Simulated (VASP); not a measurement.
# SiW3 (I4/mmm) in VASP: a series of runs

SiW3 is run at these levels: PBE; tasks: single point.

Everything below comes from runs of VASP 6.6.1. Logs are shortened: lines on timing, memory, paths and dates and some standing lists are left out, and cuts for length are marked.

### 1 The cell of the first run

Symmetry: I4/mmm, No. 139, tetragonal system. The conventional cell has a = 5.208 Å, b = 5.208 Å, c = 5.129 Å, α = 90.00°, β = 90.00°, γ = 90.00°. Si (site symmetry 4/mmm) has 6 W at 2.56 to 2.60 Å within 3.4 Å. W (site symmetry 4/mmm) has 2 Si at 2.56 Å and 4 W at 2.60 Å within 3.4 Å. Within 3.4 Å of W (site symmetry mmm) lie 4 W at 2.56 to 2.60 Å and 2 Si at 2.60 Å.

### 2 Single point, PBE (strain -0.0150 x Voigt [0, 0, 1, 0, 0, 0])

Contents of INCAR:

```
PREC = Accurate ; ENCUT = 520
EDIFF = 1E-7 ; ISMEAR = 0
SIGMA = 0.15 ; LREAL = False
LASPH = True ; NELM = 60
ALGO = Fast ; ISIF = 2
LWAVE = False ; LCHARG = False
GGA = PE ; NBANDS = 31
```

Contents of KPOINTS:

```
regular mesh
0
Gamma
  14 14 14
```

Contents of POSCAR:

```
SiW3
1.0
   -2.6037661906      2.6037661906      2.5647096977
    2.6037661906     -2.6037661906      2.5647096977
    2.6037661906      2.6037661906     -2.5647096977
Si W
1 3
Direct
    0.0000000000      0.0000000000      0.0000000000
    0.5000000000      0.5000000000      0.0000000000
    0.5000000000      0.0000000000      0.5000000000
    0.0000000000      0.5000000000      0.5000000000
```

Potentials or basis: VASP PAW PBE potentials, release 64 (Si, W_sv).

The run is started by

```sh
$ cat potpaw_PBE.64/Si/POTCAR potpaw_PBE.64/W_sv/POTCAR > POTCAR
$ mpirun -np 1 vasp_std > vasp.out
```

OUTCAR:

```text
PREC = Accurate
   ENCUT = 520
   EDIFF = 1E-7
   ISMEAR = 0
   LREAL = False
   LASPH = True
   NELM = 60
   ISIF = 2
   GGA = PE

 ion  position               nearest neighbor table
   1  0.000  0.000  0.000-   2 2.56   2 2.56   4 2.60   4 2.60   3 2.60   3 2.60
   2  0.500  0.500  0.000-   1 2.56   1 2.56   4 2.60   3 2.60   4 2.60   3 2.60
   3  0.500  0.000  0.500-   4 2.56   4 2.56   1 2.60   2 2.60   1 2.60   2 2.60
   4  0.000  0.500  0.500-   3 2.56   3 2.56   1 2.60   1 2.60   2 2.60   2 2.60

  LATTYP: Found a body centered tetragonal cell.
 ALAT       =     5.2075323812
 C/A-ratio  =     0.9850000000

  Lattice vectors:

 A1 = (  -2.6037661906,   2.6037661906,   2.5647096977)
 A2 = (   2.6037661906,  -2.6037661906,   2.5647096977)
 A3 = (   2.6037661906,   2.6037661906,  -2.5647096977)

Analysis of symmetry for initial positions (statically):
=====================================================================
 Subroutine PRICEL returns:
 Original cell was already a primitive cell.

 Routine SETGRP: Setting up the symmetry group for a
 body centered tetragonal supercell.

 Subroutine GETGRP returns: Found 16 space group operations
 (whereof 16 operations were pure point group operations)
 out of a pool of 16 trial point group operations.

The static configuration has the point symmetry D_4h.

Analysis of symmetry for dynamics (positions and initial velocities):
=====================================================================
 Subroutine PRICEL returns:
 Original cell was already a primitive cell.

 Routine SETGRP: Setting up the symmetry group for a
 body centered tetragonal supercell.

 Subroutine GETGRP returns: Found 16 space group operations
 (whereof 16 operations were pure point group operations)
 out of a pool of 16 trial point group operations.

The dynamic configuration has the point symmetry D_4h.

 Subroutine INISYM returns: Found 16 space group operations
 (whereof 16 operations are pure point group operations),
 and found     1 'primitive' translations

----------------------------------------------------------------------------------------

                                     Primitive cell

  volume of cell :      69.5508

  direct lattice vectors                    reciprocal lattice vectors
    -2.603766191  2.603766191  2.564709698     0.000000000  0.192029531  0.194953838
     2.603766191 -2.603766191  2.564709698     0.192029531  0.000000000  0.194953838
     2.603766191  2.603766191 -2.564709698     0.192029531  0.192029531  0.000000000

  length of vectors
     4.487419368  4.487419368  4.487419368     0.273646377  0.273646377  0.271570767

  position of ions in fractional coordinates (direct lattice)
     0.000000000  0.000000000  0.000000000
     0.500000000  0.500000000  0.000000000
     0.500000000  0.000000000  0.500000000
     0.000000000  0.500000000  0.500000000

  ion indices of the primitive-cell ions
   primitive index   ion index
                 1           1
                 2           2
                 3           3
                 4           4

----------------------------------------------------------------------------------------

 KPOINTS: regular mesh

Automatic generation of k-mesh.
 Grid dimensions read from file:
 generate k-points for:   14   14   14

 Generating k-lattice:

  Cartesian coordinates                     Fractional coordinates (reciprocal lattice)
     0.000000000  0.013716395  0.013925274     0.071428571  0.000000000 -0.000000000
     0.013716395  0.000000000  0.013925274     0.000000000  0.071428571 -0.000000000
     0.013716395  0.013716395  0.000000000     0.000000000  0.000000000  0.071428571

  Length of vectors
     0.019546170  0.019546170  0.019397912

  Shift w.r.t. Gamma in fractional coordinates (k-lattice)
     0.000000000  0.000000000  0.000000000

 Subroutine IBZKPT returns following result:
 ===========================================

 Found    244 irreducible k-points:

 Following reciprocal coordinates:
            Coordinates               Weight
  0.000000  0.000000  0.000000      1.000000
  0.071429  0.000000  0.000000      8.000000
  0.142857 -0.000000  0.000000      8.000000
  0.214286  0.000000  0.000000      8.000000
  0.285714 -0.000000  0.000000      8.000000
  0.357143  0.000000  0.000000      8.000000
[... 16 lines left out ...]
  0.214286  0.142857  0.000000     16.000000
  0.285714  0.142857  0.000000     16.000000
 [... further k-points ...]
   k-points           NKPTS =    244   k-points in BZ     NKDIM =    244   number of bands    NBANDS=     31
   number of dos      NEDOS =    301   number of ions     NIONS =      4
   total plane-waves  NPLWV =  46656
   dimension x,y,z NGX =    36 NGY =   36 NGZ =   36
   dimension x,y,z NGXF=    72 NGYF=   72 NGZF=   72
   ions per type =               1   3
   NGX,Y,Z   is equivalent  to a cutoff of  13.34, 13.34, 13.34 a.u.
   NGXF,Y,Z  is equivalent  to a cutoff of  26.67, 26.67, 26.67 a.u.
 SYSTEM =  unknown system
   PREC   = accura    normal or accurate (medium, high low for compatibility)
   ISTART =      0    job   : 0-new  1-cont  2-samecut
   ICHARG =      2    charge: 1-file 2-atom 10-const
   ISPIN  =      1    spin polarized calculation?
   LNONCOLLINEAR =      F non collinear calculations
   LSORBIT =      F    spin-orbit coupling
   LASPH  =      T    aspherical Exc in radial PAW
   ENCUT  =  520.0 eV  38.22 Ry    6.18 a.u.   8.34  8.34  8.34*2*pi/ulx,y,z
   NELM   =     60;   NELMIN=  2; NELMDL= -5     # of ELM steps
   EDIFF  = 0.1E-06   stopping-criterion for ELM
   LREAL  =      F    real-space projection
   EDIFFG = 0.1E-05   stopping-criterion for IOM
   NSW    =      0    number of steps for IOM
   IBRION =     -1    ionic relax: 0-MD 1-quasi-New 2-CG
   NFREE  =      0    steps in history (QN), initial steepest desc. (CG)
   ISIF   =      2    stress and relaxation
   ISYM   =      2    0-nonsym 1-usesym 2-fastsym
   POTIM  = 0.5000    time-step for ionic-motion
   TEBEG  =    0.0;   TEEND  =   0.0 temperature during run
   PSTRESS=    0.0 pullay stress
   NELECT =      46.0000    total number of electrons
   NUPDOWN=      -1.0000    fix difference up-down
   EMIN   =  10.00;   EMAX   =-10.00  energy-range for DOS
   EFERMI =   0.00;   METHOD = LEGACY
   ISMEAR =     0;   SIGMA  =   0.15  broadening in eV -4-tet -1-fermi 0-gaus
   EFERMI_NEDOS =   21; number of points for ismear=-14 and -15
   IALGO  =     68    algorithm
   IMIX   =      4    mixing-type and parameters
     AMIX     =   0.40;   BMIX     =  1.00
     AMIX_MAG =   1.60;   BMIX_MAG =  1.00
  volume/ion in A,a.u.               =      17.39       117.34
  Fermi-wavevector in a.u.,A,eV,Ry     =   1.426352  2.695414 27.680782  2.034480
  Thomas-Fermi vector in A             =   2.546638
   LORBIT       =      0    0 simple, 1 ext, 2 COOP (PROOUT), +10 PAW based schemes
   GGA     = PE    functional components
   LHFCALC =     F    Hartree Fock is set to
   AEXX    =    0.0000 exact exchange contribution
   IVDW    =     0    specifies the selected vdW correction
   LEPSILON=     F    determine dielectric tensor
   LRPA    =     F    only Hartree local field effects (RPA)
 non-spin polarized calculation
 RMM-DIIS sequential band-by-band and
 Gauss-broadening in eV      SIGMA  =   0.15
  energy-cutoff  :      520.00
  volume of cell :       69.55
 maximum number of plane-waves:      1898
 NGX is ok and might be reduce to    36

 number of electron      46.0000008 magnetization

 Free energy of the ion-electron system (eV)
  ---------------------------------------------------
  ext. energy  EPLUGINS =         0.00000000
  ---------------------------------------------------
  free energy    TOTEN  =       -38.88764983 eV

  energy without entropy =      -38.83406729  energy(sigma->0) =      -38.86085856

 E-fermi :   9.2928     XC(G=0): -12.3421

 val. band max:        9.2925059347   @ k =  -0.4286   0.4286   0.0000
 cond. band min:       9.2930099139   @ k =   0.4286   0.1429   0.0714
 fundamental gap:      0.0005039792
 Fermi energy:         9.2928378841

 k-point     1 :       0.0000    0.0000    0.0000
  band No.  band energies     occupation
      1     -64.7042      2.00000
      2     -64.5362      2.00000
      3     -64.5210      2.00000
      4     -29.5730      2.00000
      5     -29.4738      2.00000
      6     -29.4738      2.00000
[... 23 lines left out ...]
     30      13.1581      0.00000
     31      14.7390      0.00000

 k-point     2 :       0.0714    0.0000    0.0000
  band No.  band energies     occupation
      1     -64.7021      2.00000
      2     -64.5367      2.00000
      3     -64.5226      2.00000
      4     -29.5555      2.00000
      5     -29.4741      2.00000
      6     -29.4583      2.00000
[... 23 lines left out ...]
     30      13.0414      0.00000
     31      14.5248      0.00000

 k-point     3 :       0.1429   -0.0000    0.0000
  band No.  band energies     occupation
      1     -64.6961      2.00000
      2     -64.5387      2.00000
      3     -64.5266      2.00000
      4     -29.5036      2.00000
      5     -29.4749      2.00000
      6     -29.4123      2.00000
[... 23 lines left out ...]
     30      12.8128      0.00000
     31      13.9704      0.00000

 k-point     4 :       0.2143    0.0000    0.0000
  band No.  band energies     occupation
      1     -64.6865      2.00000
      2     -64.5446      2.00000
      3     -64.5304      2.00000
      4     -29.4760      2.00000
      5     -29.4198      2.00000
      6     -29.3378      2.00000
[... 635 lines left out ...]
     30      12.7571      0.00000
     31      13.2029      0.00000

 k-point    23 :       0.2143    0.1429    0.0000
  band No.  band energies     occupation
      1     -64.6682      2.00000
      2     -64.5585      2.00000
      3     -64.5351      2.00000
      4     -29.4163      2.00000
      5     -29.3416      2.00000
      6     -29.1669      2.00000
[... 23 lines left out ...]
     30      12.5966      0.00000
     31      13.5343      0.00000

 k-point    24 :       0.2857    0.1429    0.0000
  band No.  band energies     occupation
      1     -64.6545      2.00000
      2     -64.5730      2.00000
      3     -64.5344      2.00000
      4     -29.4178      2.00000
      5     -29.2453      2.00000
      6     -29.0146      2.00000
[... 23 lines left out ...]
     30      12.6087      0.00000
     31      13.0718      0.00000

 [... further k-points ...]

------------------------ aborting loop because EDIFF is reached ----------------------------------------

  FORCE on cell =-STRESS in cart. coord.  units (eV):
  Direction    XX          YY          ZZ          XY          YZ          ZX
  --------------------------------------------------------------------------------------
  -------------------------------------------------------------------------------------
  Total        0.7440780      0.7440780      3.0111282      0.0000000     -0.0000000      0.0000000
  in kB       17.1406334     17.1406334     69.3645639      0.0000000     -0.0000000      0.0000000
  external PRESSURE =      34.5486102 kB  Pullay stress =       0.0000000 kB

 VOLUME and BASIS-vectors are now :
 -----------------------------------------------------------------------------
  energy-cutoff  :      520.00
  volume of cell :       69.55
      direct lattice vectors                 reciprocal lattice vectors
    -2.603766191  2.603766191  2.564709698     0.000000000  0.192029531  0.194953838
     2.603766191 -2.603766191  2.564709698     0.192029531  0.000000000  0.194953838
     2.603766191  2.603766191 -2.564709698     0.192029531  0.192029531  0.000000000

 POSITION                                       TOTAL-FORCE (eV/Angst)
 -----------------------------------------------------------------------------------
      0.00000      0.00000      0.00000        -0.000000      0.000000     -0.000000
      0.00000      0.00000      2.56471         0.000000     -0.000000     -0.000000
      0.00000      2.60377      0.00000         0.000000      0.000000      0.000000
      2.60377      0.00000      0.00000         0.000000      0.000000     -0.000000
 -----------------------------------------------------------------------------------
    total drift:                                0.000000      0.000000     -0.000000

  FREE ENERGIE OF THE ION-ELECTRON SYSTEM (eV)
  ---------------------------------------------------
  free  energy   TOTEN  =       -38.8876498349 eV

  energy  without entropy=      -38.8340672947  energy(sigma->0) =      -38.86085856
```

Wall time 17 min (1 thread of AMD EPYC 7R43 (Zen 3), shared host); peak memory 0.47 GiB.

What came out:

* Free energy: -38.8876 eV
* Pressure: 3.5 GPa
* Band gap on the k mesh: zero (bands 23 and 24 overlap by 1.75 eV)

Caveat: the cell differs from its parent crystal (strain -0.0150 x Voigt [0, 0, 1, 0, 0, 0]); the stress differs along the axes, from 2 to 7 GPa; spin-orbit coupling is left out, which moves the levels of the heavy elements.

### 3 Single point, PBE (strain +0.0150 x Voigt [0, 0, 1, 0, 0, 0])

Contents of INCAR:

```
SYSTEM = SiW3
PREC = Accurate ; ENCUT = 520
EDIFF = 1E-6 ; ISMEAR = 0
SIGMA = 0.15 ; LREAL = .False.
LASPH = .True. ; NELM = 100
ALGO = Fast ; ISIF = 2
LWAVE = .False. ; LCHARG = .False.
GGA = PE ; NBANDS = 31
```

Contents of KPOINTS:

```
Automatic mesh
0
Gamma
  14 14 14
  0 0 0
```

Contents of POSCAR:

```
SiW3
1.0
   -2.6037661906      2.6037661906      2.6428226835
    2.6037661906     -2.6037661906      2.6428226835
    2.6037661906      2.6037661906     -2.6428226835
Si W
1 3
Direct
    0.0000000000      0.0000000000      0.0000000000
    0.5000000000      0.5000000000      0.0000000000
    0.5000000000      0.0000000000      0.5000000000
    0.0000000000      0.5000000000      0.5000000000
```

Potentials or basis: VASP PAW PBE potentials, release 64 (Si, W_sv).

The run is started by

```sh
$ cat potpaw_PBE.64/Si/POTCAR potpaw_PBE.64/W_sv/POTCAR > POTCAR
$ mpirun -np 1 vasp_std > vasp.out
```

Run time: 15 min. Hardware: 1 thread of AMD EPYC 7R43 (Zen 3), shared host; peak memory 0.48 GiB.

Results (log left out):

```yaml
Free_energy: -38.8954 eV
Pressure: -2.3 GPa
Band_gap_on_the_k_mesh: zero (bands 23 and 24 overlap by 1.70 eV)
```

Stress tensor (GPa, compression positive):
```
-0.88  0.00  0.00
 0.00 -0.88  0.00
 0.00  0.00 -5.24
```

Levels at points of the mesh, in eV from the Fermi level:
| k point | band 20 | band 21 | band 22 | band 23 | band 24 | band 25 | band 26 | band 27 |
| --- | --- | --- | --- | --- | --- | --- | --- | --- |
| (0.00, 0.00, 0.00) | -0.35 | -0.33 | -0.33 | 0.40 | 0.42 | 1.89 | 1.89 | 1.90 |
| (0.50, 0.00, 0.00) | -1.72 | -1.07 | -0.45 | -0.40 | -0.39 | -0.19 | 0.71 | 1.73 |
| (0.50, 0.50, 0.00) | -1.67 | -1.07 | -0.50 | -0.43 | -0.37 | -0.15 | 0.80 | 1.72 |
| (0.50, 0.50, 0.50) | -2.79 | -2.68 | -2.68 | -0.01 | 0.02 | 1.08 | 1.08 | 1.18 |

Caveat: the cell differs from its parent crystal (strain +0.0150 x Voigt [0, 0, 1, 0, 0, 0]); spin-orbit coupling is left out, which moves the levels of the heavy elements.

### 4 Single point, PBE (strain +0.0300 x Voigt [0, 0, 1, 0, 0, 0])

Contents of INCAR:

```
PREC = Accurate ; ENCUT = 520
EDIFF = 1E-6 ; ISMEAR = 0
SIGMA = 0.15 ; LREAL = F
LASPH = T ; NELM = 60
ALGO = Fast ; ISIF = 2
LWAVE = F ; LCHARG = T
GGA = PE ; LELF = T
LVHAR = T ; NBANDS = 31
```

Contents of KPOINTS:

```
regular mesh
0
Gamma
  14 14 14
```

Contents of POSCAR:

```
SiW3
1.0
   -2.6037661906      2.6037661906      2.6818791763
    2.6037661906     -2.6037661906      2.6818791763
    2.6037661906      2.6037661906     -2.6818791763
Si W
1 3
Direct
    0.0000000000      0.0000000000      0.0000000000
    0.5000000000      0.5000000000      0.0000000000
    0.5000000000      0.0000000000      0.5000000000
    0.0000000000      0.5000000000      0.5000000000
```

Potentials or basis: VASP PAW PBE potentials, release 64 (Si, W_sv).

The run is started by

```sh
$ cat potpaw_PBE.64/Si/POTCAR potpaw_PBE.64/W_sv/POTCAR > POTCAR
$ mpirun -np 1 vasp_std > vasp.out
```

OUTCAR:

```text
PREC = Accurate
   ENCUT = 520
   EDIFF = 1E-6
   ISMEAR = 0
   LREAL = F
   LASPH = T
   NELM = 60
   ISIF = 2
   GGA = PE

 ion  position               nearest neighbor table
   1  0.000  0.000  0.000-   3 2.60   4 2.60   4 2.60   3 2.60   2 2.68   2 2.68
   2  0.500  0.500  0.000-   3 2.60   4 2.60   3 2.60   4 2.60   1 2.68   1 2.68
   3  0.500  0.000  0.500-   1 2.60   2 2.60   2 2.60   1 2.60   4 2.68   4 2.68
   4  0.000  0.500  0.500-   1 2.60   2 2.60   1 2.60   2 2.60   3 2.68   3 2.68

[... 1018 lines left out ...]
  Direction    XX          YY          ZZ          XY          YZ          ZX
  --------------------------------------------------------------------------------------
  -------------------------------------------------------------------------------------
  Total       -0.9011848     -0.9011848     -4.5342034      0.0000000      0.0000000      0.0000000
  in kB      -19.8527766    -19.8527766    -99.8868733      0.0000000      0.0000000      0.0000000
  external PRESSURE =     -46.5308088 kB  Pullay stress =       0.0000000 kB

 VOLUME and BASIS-vectors are now :
 -----------------------------------------------------------------------------
  energy-cutoff  :      520.00
  volume of cell :       72.73
      direct lattice vectors                 reciprocal lattice vectors
    -2.603766191  2.603766191  2.681879176     0.000000000  0.192029531  0.186436438
     2.603766191 -2.603766191  2.681879176     0.192029531  0.000000000  0.186436438
     2.603766191  2.603766191 -2.681879176     0.192029531  0.192029531  0.000000000

 POSITION                                       TOTAL-FORCE (eV/Angst)
 -----------------------------------------------------------------------------------
      0.00000      0.00000      0.00000         0.000000     -0.000000     -0.000000
      0.00000      0.00000      2.68188         0.000000     -0.000000      0.000000
      0.00000      2.60377      0.00000        -0.000000     -0.000000      0.000000
      2.60377      0.00000      0.00000        -0.000000      0.000000     -0.000000
 -----------------------------------------------------------------------------------
    total drift:                                0.000000      0.000000     -0.000000

  FREE ENERGIE OF THE ION-ELECTRON SYSTEM (eV)
  ---------------------------------------------------
  free  energy   TOTEN  =       -38.8450497152 eV

  energy  without entropy=      -38.7874311574  energy(sigma->0) =      -38.81624044
```

Wall time 16 min (1 thread of AMD EPYC 7R43 (Zen 3), shared host); peak memory 0.49 GiB.

What came out:

```
Free energy            : -38.8450 eV
Pressure               : -4.7 GPa
Band gap on the k mesh : zero (bands 23 and 24 overlap by 1.65 eV)
```

Stress tensor (GPa, compression positive):
```
-1.99  0.00  0.00
 0.00 -1.99  0.00
 0.00  0.00 -9.99
```

Caveat: the cell differs from its parent crystal (strain +0.0300 x Voigt [0, 0, 1, 0, 0, 0]); the stress differs along the axes, from -10 to -2 GPa; spin-orbit coupling is left out, which moves the levels of the heavy elements.

### 5 Summary

| cell | further INCAR settings | gap on the mesh (eV) | pressure (GPa) |
| --- | --- | --- | --- |
| a = 4.487 Å, angles 109.1, 109.1, 110.3°, 4 atoms | ALGO = Fast; EDIFF = 1e-07; NBANDS = 31 | none | 3.5 |
| a = 4.533 Å, angles 109.9, 109.9, 108.7°, 4 atoms | ALGO = Fast; EDIFF = 1e-06; NBANDS = 31 | none | -2.3 |
| a = 4.555 Å, angles 110.3, 110.3, 107.9°, 4 atoms | ALGO = Fast; EDIFF = 1e-06; NBANDS = 31 | none | -4.7 |

Alike in all rows: task single point; level PBE; potentials or basis VASP PAW PBE potentials, release 64 (Si, W_sv); no spin polarisation; k mesh 14 × 14 × 14; cutoff (eV) 520; smearing gaussian 0.15 eV.

Caveats: spin-orbit coupling is left out, which moves the levels of the heavy elements; the stress differs along the axes, from 2 to 7 GPa (at least some runs); the stress differs along the axes, from -10 to -2 GPa (at least some runs).

Total energies depend on the potentials used, so only differences within one code and one set of settings carry meaning.
